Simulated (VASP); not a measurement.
# Mn (Fd-3m) in VASP: a series of runs

Mn is run at these levels: BLYP; tasks: single point, relaxation of cell and atoms.

All numbers are computed with VASP 6.6.1; they aren't measurements. Logs are shortened: lines on timing, memory, paths and dates and some standing lists are left out, and cuts for length are marked.

## 1. The cell of the first run

Symmetry: Fd-3m, No. 227, cubic system. Conventional cell: a = 5.016 Å, b = 5.016 Å, c = 5.016 Å, α = 90.00°, β = 90.00°, γ = 90.00°. Mn (site symmetry -43m) has 4 Mn at 2.17 Å within 2.9 Å.

## 2. Single point, BLYP

Input file INCAR:

```
SYSTEM = Mn
AGGAC    = 1.0          
AGGAX    = 1.0          
ALDAC    = 0.0          
ALDAX    = 1.0          
ALGO     = Normal         ! electronic algorithm
EDIFF    = 1E-7           ! SCF threshold, eV
ENCUT    = 520            ! plane-wave cutoff, eV
GGA      = B5             ! functional
ISIF     = 2              ! what is computed and relaxed
ISMEAR   = -1             ! smearing method
LASPH    = .TRUE.         ! aspherical terms in the spheres
LCHARG   = .FALSE.        ! write CHGCAR
LREAL    = .FALSE.        ! projectors in reciprocal space
LWAVE    = .FALSE.        ! write WAVECAR
NBANDS   = 20             ! bands
NELM     = 60             ! most SCF steps
PREC     = Accurate       ! precision mode
SIGMA    = 0.1            ! smearing width, eV
```

Input file KPOINTS:

```
k-points
0
G
  11 11 11
  0 0 0
```

Input file POSCAR:

```
Mn
1.0
    0.0000000000      2.5082440543      2.5082440543
    2.5082440543      0.0000000000      2.5082440543
    2.5082440543      2.5082440543      0.0000000000
Mn
2
Direct
    0.1250000000      0.1250000000      0.1250000000
    0.8750000000      0.8750000000      0.8750000000
```

Potentials or basis: VASP PAW PBE potentials, release 64 (Mn_pv).

The run is started by

```bash
$ cat potpaw_PBE.64/Mn_pv/POTCAR > POTCAR
$ mpirun -np 1 vasp_std > vasp.out
```

OUTCAR:

```text
SYSTEM = Mn
   EDIFF = 1E-7
   ENCUT = 520
   GGA = B5
   ISIF = 2
   ISMEAR = -1
   LASPH = .TRUE.
   LREAL = .FALSE.
   NELM = 60
   PREC = Accurate

 ion  position               nearest neighbor table
   1  0.125  0.125  0.125-   2 2.17   2 2.17   2 2.17   2 2.17
   2  0.875  0.875  0.875-   1 2.17   1 2.17   1 2.17   1 2.17

  LATTYP: Found a face centered cubic cell.
 ALAT       =     5.0164881086

  Lattice vectors:

 A1 = (   0.0000000000,   2.5082440543,   2.5082440543)
 A2 = (   2.5082440543,   0.0000000000,   2.5082440543)
 A3 = (   2.5082440543,   2.5082440543,   0.0000000000)

Analysis of symmetry for initial positions (statically):
=====================================================================
 Subroutine PRICEL returns:
 Original cell was already a primitive cell.

 Routine SETGRP: Setting up the symmetry group for a
 face centered cubic supercell.

 Subroutine GETGRP returns: Found 48 space group operations
 (whereof 12 operations were pure point group operations)
 out of a pool of 48 trial point group operations.

The static configuration has the point symmetry D_3d.
 The point group associated with its full space group is O_h .

Analysis of symmetry for dynamics (positions and initial velocities):
=====================================================================
 Subroutine PRICEL returns:
 Original cell was already a primitive cell.

 Routine SETGRP: Setting up the symmetry group for a
 face centered cubic supercell.

 Subroutine GETGRP returns: Found 48 space group operations
 (whereof 12 operations were pure point group operations)
 out of a pool of 48 trial point group operations.

The dynamic configuration has the point symmetry D_3d.
 The point group associated with its full space group is O_h .

 Subroutine INISYM returns: Found 48 space group operations
 (whereof 12 operations are pure point group operations),
 and found     1 'primitive' translations

----------------------------------------------------------------------------------------

                                     Primitive cell

  volume of cell :      31.5602

  direct lattice vectors                    reciprocal lattice vectors
     0.000000000  2.508244054  2.508244054    -0.199342643  0.199342643  0.199342643
     2.508244054  0.000000000  2.508244054     0.199342643 -0.199342643  0.199342643
     2.508244054  2.508244054  0.000000000     0.199342643  0.199342643 -0.199342643

  length of vectors
     3.547192759  3.547192759  3.547192759     0.345271586  0.345271586  0.345271586

  position of ions in fractional coordinates (direct lattice)
     0.125000000  0.125000000  0.125000000
[... 72 lines left out ...]
   ISPIN  =      1    spin polarized calculation?
   LNONCOLLINEAR =      F non collinear calculations
   LSORBIT =      F    spin-orbit coupling
   LASPH  =      T    aspherical Exc in radial PAW
   ENCUT  =  520.0 eV  38.22 Ry    6.18 a.u.   6.60  6.60  6.60*2*pi/ulx,y,z
   NELM   =     60;   NELMIN=  2; NELMDL= -5     # of ELM steps
   EDIFF  = 0.1E-06   stopping-criterion for ELM
   LREAL  =      F    real-space projection
   EDIFFG = 0.1E-05   stopping-criterion for IOM
   NSW    =      0    number of steps for IOM
   IBRION =     -1    ionic relax: 0-MD 1-quasi-New 2-CG
   NFREE  =      0    steps in history (QN), initial steepest desc. (CG)
   ISIF   =      2    stress and relaxation
   ISYM   =      2    0-nonsym 1-usesym 2-fastsym
   POTIM  = 0.5000    time-step for ionic-motion
   TEBEG  =    0.0;   TEEND  =   0.0 temperature during run
   PSTRESS=    0.0 pullay stress
   NELECT =      26.0000    total number of electrons
   NUPDOWN=      -1.0000    fix difference up-down
   EMIN   =  10.00;   EMAX   =-10.00  energy-range for DOS
   EFERMI =   0.00;   METHOD = LEGACY
   ISMEAR =    -1;   SIGMA  =   0.10  broadening in eV -4-tet -1-fermi 0-gaus
   EFERMI_NEDOS =   21; number of points for ismear=-14 and -15
   IALGO  =     38    algorithm
   IMIX   =      4    mixing-type and parameters
     AMIX     =   0.40;   BMIX     =  1.00
     AMIX_MAG =   1.60;   BMIX_MAG =  1.00
  volume/ion in A,a.u.               =      15.78       106.49
  Fermi-wavevector in a.u.,A,eV,Ry     =   1.534686  2.900136 32.045267  2.355261
  Thomas-Fermi vector in A             =   2.641579
   LORBIT       =      0    0 simple, 1 ext, 2 COOP (PROOUT), +10 PAW based schemes
   GGA     = B5    functional components
   LHFCALC =     F    Hartree Fock is set to
   AEXX    =    0.0000 exact exchange contribution
   IVDW    =     0    specifies the selected vdW correction
   LEPSILON=     F    determine dielectric tensor
   LRPA    =     F    only Hartree local field effects (RPA)
 non-spin polarized calculation
  energy-cutoff  :      520.00
  volume of cell :       31.56
 maximum number of plane-waves:       881
   NGX = 13   NGY = 13   NGZ = 13

 number of electron      26.0000006 magnetization

 Free energy of the ion-electron system (eV)
  ---------------------------------------------------
  ext. energy  EPLUGINS =         0.00000000
  ---------------------------------------------------
  free energy    TOTEN  =       -13.65876079 eV

  energy without entropy =      -13.58499357  energy(sigma->0) =      -13.62187718

 E-fermi :   6.1531     XC(G=0): -10.8713

 val. band max:        6.1373782929   @ k =   0.1818   0.0000   0.0000
 cond. band min:       6.1663050320   @ k =  -0.2727   0.2727   0.0000
 fundamental gap:      0.0289267391
 Fermi energy:         6.1530830303

 k-point     1 :       0.0000    0.0000    0.0000
  band No.  band energies     occupation
      1     -41.5579      2.00000
      2     -41.5579      2.00000
      3     -41.5579      2.00000
      4     -40.9080      2.00000
      5     -40.9080      2.00000
      6     -40.9080      2.00000
[... 541 lines left out ...]
     19      13.9851      0.00000
     20      18.5486      0.00000

 [... further k-points ...]
[... 5 lines left out ...]
  --------------------------------------------------------------------------------------
  -------------------------------------------------------------------------------------
  Total        0.1074032      0.1074032      0.1074032     -0.0000000      0.0000000     -0.0000000
  in kB        5.4524108      5.4524108      5.4524108     -0.0000000      0.0000000     -0.0000000
  external PRESSURE =       5.4524108 kB  Pullay stress =       0.0000000 kB

 VOLUME and BASIS-vectors are now :
 -----------------------------------------------------------------------------
  energy-cutoff  :      520.00
  volume of cell :       31.56
      direct lattice vectors                 reciprocal lattice vectors
     0.000000000  2.508244054  2.508244054    -0.199342643  0.199342643  0.199342643
     2.508244054  0.000000000  2.508244054     0.199342643 -0.199342643  0.199342643
     2.508244054  2.508244054  0.000000000     0.199342643  0.199342643 -0.199342643

 POSITION                                       TOTAL-FORCE (eV/Angst)
 -----------------------------------------------------------------------------------
      0.62706      0.62706      0.62706        -0.000000     -0.000000     -0.000000
      4.38943      4.38943      4.38943         0.000000      0.000000      0.000000
 -----------------------------------------------------------------------------------
    total drift:                                0.000000      0.000000     -0.000000

  FREE ENERGIE OF THE ION-ELECTRON SYSTEM (eV)
  ---------------------------------------------------
  free  energy   TOTEN  =       -13.6587607877 eV

  energy  without entropy=      -13.5849935725  energy(sigma->0) =      -13.62187718
```

OSZICAR:

```text
N       E                     dE             d eps       ncg     rms          rms(c)
DAV:   1     0.267303507209E+03    0.26730E+03   -0.16137E+04  2240   0.169E+03
DAV:   2    -0.472918445863E+01   -0.27203E+03   -0.26401E+03  2260   0.453E+02
DAV:   3    -0.148386681160E+02   -0.10109E+02   -0.10015E+02  2368   0.105E+02
DAV:   4    -0.149696896501E+02   -0.13102E+00   -0.13101E+00  2344   0.116E+01
DAV:   5    -0.149728855417E+02   -0.31959E-02   -0.31959E-02  2364   0.181E+00    0.115E+01
DAV:   6    -0.138218938492E+02    0.11510E+01   -0.95727E+00  2324   0.349E+01    0.293E+00
DAV:   7    -0.136685358518E+02    0.15336E+00   -0.81444E-01  2308   0.104E+01    0.157E+00
DAV:   8    -0.136586099830E+02    0.99259E-02   -0.26104E-02  2316   0.204E+00    0.173E-01
DAV:   9    -0.136587214167E+02   -0.11143E-03   -0.26034E-03  2340   0.570E-01    0.520E-02
DAV:  10    -0.136587567055E+02   -0.35289E-04   -0.10101E-04  2324   0.995E-02    0.116E-02
DAV:  11    -0.136587597651E+02   -0.30597E-05   -0.51045E-06  2328   0.236E-02    0.260E-03
DAV:  12    -0.136587608056E+02   -0.10405E-05   -0.49635E-07  2336   0.617E-03    0.227E-04
DAV:  13    -0.136587607877E+02    0.17982E-07   -0.74281E-09  1200   0.955E-04
   1 F= -.13658761E+02 E0= -.13621877E+02  d E =-.737672E-01
```

stdout:

```text
POSCAR found type information on POSCAR Mn
 POSCAR found :  1 types and       2 ions
 scaLAPACK will be used
 -----------------------------------------------------------------------------
|                                                                             |
|                                                                             |
|     You enforced a specific xc type in the INCAR file but a different       |
|     I HOPE YOU KNOW WHAT YOU ARE DOING!                                     |
|                                                                             |
 -----------------------------------------------------------------------------

 LDA part: xc-table for (Slater(with rela. corr.)+VWN5), standard interpolation
 POSCAR, INCAR and KPOINTS ok, starting setup
 FFT: planning ... GRIDC
 FFT: planning ... GRID_SOFT
 FFT: planning ... GRID
 WAVECAR not read
 entering main loop
```

It took 42 s on 1 thread of Intel Xeon Platinum 8488C (Sapphire Rapids), shared host; peak memory 0.16 GiB.

Results:

| Property | Result |
| --- | --- |
| Free energy | -13.6588 eV |
| Pressure | 0.5 GPa |
| Band gap on the k mesh | zero (band 13 reaches 6.51 eV, above the bottom of band 14 at 6.00 eV) |

Levels at points of the mesh, in eV from the Fermi level:
| k point | band 11 | band 12 | band 13 | band 14 | band 15 | band 16 |
| --- | --- | --- | --- | --- | --- | --- |
| (0.00, 0.00, 0.00) | -1.66 | -1.66 | 0.36 | 0.36 | 0.36 | 2.12 |

Caveat: the PAW data sets were made with another functional, which shifts forces and pressure a little; the run has no spin polarisation.

## 3. Single point, BLYP (volume scaled by 0.88)

Input file INCAR:

```
SYSTEM = Mn
PREC = Accurate
ENCUT = 520
EDIFF = 1E-6
ISMEAR = -1
SIGMA = 0.1
LREAL = .FALSE.
LASPH = .TRUE.
NELM = 80
ALGO = Normal
ISIF = 2
LWAVE = .FALSE.
LCHARG = .FALSE.
GGA = B5
ALDAX = 1.0
AGGAX = 1.0
AGGAC = 1.0
ALDAC = 0.0
NBANDS = 20
```

Input file KPOINTS:

```
regular mesh
0
G
  12 12 12
  0 0 0
```

Input file POSCAR:

```
Mn
1.0
    0.0000000000      2.4036100736      2.4036100736
    2.4036100736      0.0000000000      2.4036100736
    2.4036100736      2.4036100736      0.0000000000
Mn
2
Direct
    0.1250000000      0.1250000000      0.1250000000
    0.8750000000      0.8750000000      0.8750000000
```

Potentials or basis: VASP PAW PBE potentials, release 64 (Mn_pv).

The run is started by

```bash
$ cat potpaw_PBE.64/Mn_pv/POTCAR > POTCAR
$ mpirun -np 1 vasp_std > vasp.out
```

Run time: 38 s. Hardware: 1 thread of Intel Xeon Platinum 8488C (Sapphire Rapids), shared host; peak memory 0.16 GiB.

It converged, with:

| Property | Result |
| --- | --- |
| Free energy | -13.4069 eV |
| Pressure | 23.1 GPa |
| Band gap on the k mesh | zero (band 13 reaches 7.96 eV, above the bottom of band 14 at 7.28 eV) |

Levels at points of the mesh, in eV from the Fermi level:
| k point | band 9 | band 10 | band 11 | band 12 | band 13 | band 14 | band 15 | band 16 | band 17 | band 18 |
| --- | --- | --- | --- | --- | --- | --- | --- | --- | --- | --- |
| (0.00, 0.00, 0.00) | -2.44 | -1.90 | -1.90 | -1.90 | 0.41 | 0.41 | 0.41 | 2.51 | 2.51 | 15.50 |
| (0.50, 0.00, 0.00) | -2.28 | -2.28 | -1.98 | -1.98 | -0.31 | 1.18 | 1.18 | 2.14 | 2.14 | 3.75 |
| (0.50, 0.50, 0.00) | -1.89 | -1.89 | -0.49 | -0.49 | 0.00 | 0.00 | 2.37 | 2.37 | 3.94 | 3.94 |

Caveat: the cell differs from its parent crystal (volume scaled by 0.88); the PAW data sets were made with another functional, which shifts forces and pressure a little; the run has no spin polarisation. Spin polarisation is off, so any magnetic state and its effect on volume and gap are missing.

## 4. Single point, BLYP (volume scaled by 0.96)

Changes to INCAR since step 3:

```diff
@@ -3,3 +3,3 @@
 ENCUT = 520
-EDIFF = 1E-6
+EDIFF = 1E-7
 ISMEAR = -1
@@ -8,3 +8,3 @@
 LASPH = .TRUE.
-NELM = 80
+NELM = 60
 ALGO = Normal
```

Input file KPOINTS:

```
Automatic mesh
0
G
  12 12 12
  0 0 0
```

Input file POSCAR:

```
Mn
1.0
    0.0000000000      2.4743447089      2.4743447089
    2.4743447089      0.0000000000      2.4743447089
    2.4743447089      2.4743447089      0.0000000000
Mn
2
Direct
    0.1250000000      0.1250000000      0.1250000000
    0.8750000000      0.8750000000      0.8750000000
```

The run is started by

```bash
$ cat potpaw_PBE.64/Mn_pv/POTCAR > POTCAR
$ mpirun -np 1 vasp_std > vasp.out
```

It took 41 s on 1 thread of Intel Xeon Platinum 8488C (Sapphire Rapids), shared host; peak memory 0.17 GiB.

The run converged. Its results:

```
Free energy            : -13.6311 eV
Pressure               : 6.5 GPa
Band gap on the k mesh : zero (band 13 reaches 6.96 eV, above the bottom of band 14 at 6.30 eV)
```

Levels at points of the mesh, in eV from the Fermi level:
```
           k point  band 11  band 12  band 13  band 14  band 15  band 16
(0.00, 0.00, 0.00)    -1.73    -1.73     0.38     0.38     0.38     2.24
(0.50, 0.00, 0.00)    -1.78    -1.78    -0.35     1.05     1.05     1.92
(0.50, 0.50, 0.00)    -0.60    -0.60     0.04     0.04     2.13     2.13
```

Caveat: the cell differs from its parent crystal (volume scaled by 0.96); the PAW data sets were made with another functional, which shifts forces and pressure a little; the run has no spin polarisation.

## 5. Single point, BLYP (volume scaled by 1.04)

Input file INCAR:

```
PREC = Accurate
ENCUT = 520
EDIFF = 1E-7
ISMEAR = -1
SIGMA = 0.1
LREAL = False
LASPH = True
NELM = 80
ALGO = Normal
ISIF = 2
LWAVE = False
LCHARG = False
GGA = B5
ALDAX = 1.0
AGGAX = 1.0
AGGAC = 1.0
ALDAC = 0.0
NBANDS = 20
```

Input file KPOINTS:

```
regular mesh
0
Gamma
  12 12 12
```

Input file POSCAR:

```
Mn
1.0
    0.0000000000      2.5412510507      2.5412510507
    2.5412510507      0.0000000000      2.5412510507
    2.5412510507      2.5412510507      0.0000000000
Mn
2
Direct
    0.1250000000      0.1250000000      0.1250000000
    0.8750000000      0.8750000000      0.8750000000
```

The run is started by

```bash
$ cat potpaw_PBE.64/Mn_pv/POTCAR > POTCAR
$ mpirun -np 1 vasp_std > vasp.out
```

It took 37 s on 1 thread of Intel Xeon Platinum 8488C (Sapphire Rapids), shared host; peak memory 0.17 GiB.

Results (log left out):

* Free energy: -13.6436 eV
* Pressure: -4.3 GPa
* Band gap on the k mesh: zero (band 13 reaches 6.11 eV, above the bottom of band 14 at 5.48 eV)

Levels at points of the mesh, in eV from the Fermi level:
```tsv
k point	band 10	band 11	band 12	band 13	band 14	band 15	band 16	band 17
(0.00, 0.00, 0.00)	-1.59	-1.59	-1.59	0.35	0.35	0.35	2.01	2.01
(0.50, 0.00, 0.00)	-1.77	-1.62	-1.62	-0.37	0.94	0.94	1.72	1.72
(0.50, 0.50, 0.00)	-1.54	-0.68	-0.68	0.06	0.06	1.92	1.92	3.29
```

Caveat: the cell differs from its parent crystal (volume scaled by 1.04); the PAW data sets were made with another functional, which shifts forces and pressure a little; the run has no spin polarisation. Spin polarisation is off, so any magnetic state and its effect on volume and gap are missing.

## 6. Relaxation of cell and atoms, BLYP

This run uses another cell than the first one, of 15.86 Å³/atom, 1.005 times its volume.

Input file INCAR:

```
PREC = Accurate
ENCUT = 600
EDIFF = 1E-6
ISMEAR = -1
SIGMA = 0.1
LREAL = F
LASPH = T
NELM = 80
ALGO = Normal
ISIF = 3
LWAVE = F
LCHARG = F
GGA = B5
ALDAX = 1.0
AGGAX = 1.0
AGGAC = 1.0
ALDAC = 0.0
IBRION = 2
NSW = 80
EDIFFG = -0.01
```

Input file KPOINTS:

```
regular mesh
0
Gamma
  11 11 11
```

Input file POSCAR:

```
Mn
1.0
    0.0000000000      2.5125686141      2.5125686141
    2.5125686141      0.0000000000      2.5125686141
    2.5125686141      2.5125686141      0.0000000000
Mn
2
Direct
    0.1250000000      0.1250000000      0.1250000000
    0.8750000000      0.8750000000      0.8750000000
```

Potentials or basis: VASP PAW PBE potentials, release 64 (Mn_pv).

The run is started by

```bash
$ cat potpaw_PBE.64/Mn_pv/POTCAR > POTCAR
$ mpirun -np 1 vasp_std > vasp.out
```

It took 62 s on 1 thread of Intel Xeon Platinum 8488C (Sapphire Rapids), shared host; peak memory 0.17 GiB.

The run converged. Its results:

```
Free energy                            : -13.6604 eV
Relaxed volume                         : 15.83 Å³/atom
Relaxed cell                           : a = 3.551 Å, b = 3.551 Å, c = 3.551 Å, α = 60.00°, β = 60.00°, γ = 60.00°
Space group after relaxing (to 0.05 Å) : Fd-3m (No. 227)
Energy gained by relaxing              : 0.0 meV/atom
Ionic steps                            : 3
Pressure after relaxing                : 0.0 GPa
Band gap on the k mesh                 : zero (band 13 reaches 6.48 eV, above the bottom of band 14 at 5.96 eV)
```

Final structure:
```yaml
crystal:
  lattice:
    - [0.00000, 2.51106, 2.51106]
    - [2.51106, 0.00000, 2.51106]
    - [2.51106, 2.51106, 0.00000]
  atoms:
    - { symbol: Mn, position: [0.12500, 0.12500, 0.12500] }
    - { symbol: Mn, position: [0.87500, 0.87500, 0.87500] }
```

Levels at points of the mesh, in eV from the Fermi level:
| k point | band 10 | band 11 | band 12 | band 13 | band 14 | band 15 | band 16 | band 17 |
| --- | --- | --- | --- | --- | --- | --- | --- | --- |
| (0.00, 0.00, 0.00) | -1.66 | -1.66 | -1.66 | 0.36 | 0.36 | 0.36 | 2.11 | 2.11 |

Caveat: the PAW data sets were made with another functional, which shifts forces and pressure a little; the run has no spin polarisation. Spin polarisation is off, so any magnetic state and its effect on volume and gap are missing.

## 7. Overview

| task | cell | k mesh | cutoff (eV) | gap on the mesh (eV) | pressure (GPa) |
| --- | --- | --- | --- | --- | --- |
| single point | a = 3.547 Å, angles 60.0°, 2 atoms | 11 × 11 × 11 | 520 | none | 0.5 |
| single point | a = 3.399 Å, angles 60.0°, 2 atoms | 12 × 12 × 12 | 520 | none | 23.1 |
| single point | a = 3.499 Å, angles 60.0°, 2 atoms | 12 × 12 × 12 | 520 | none | 6.5 |
| single point | a = 3.594 Å, angles 60.0°, 2 atoms | 12 × 12 × 12 | 520 | none | -4.3 |
| relaxation of cell and atoms | relaxed from a = 3.553 Å, angles 60.0°, 2 atoms | 11 × 11 × 11 | 600 | none | 0.0 |

Alike in all rows: level BLYP; potentials or basis VASP PAW PBE potentials, release 64 (Mn_pv); no spin polarisation; smearing fermi-dirac 0.1 eV.

Caveats: the PAW data sets were made with another functional, which shifts forces and pressure a little; the run has no spin polarisation.

Total energies depend on the potentials used, so only differences within one code and one set of settings carry meaning.
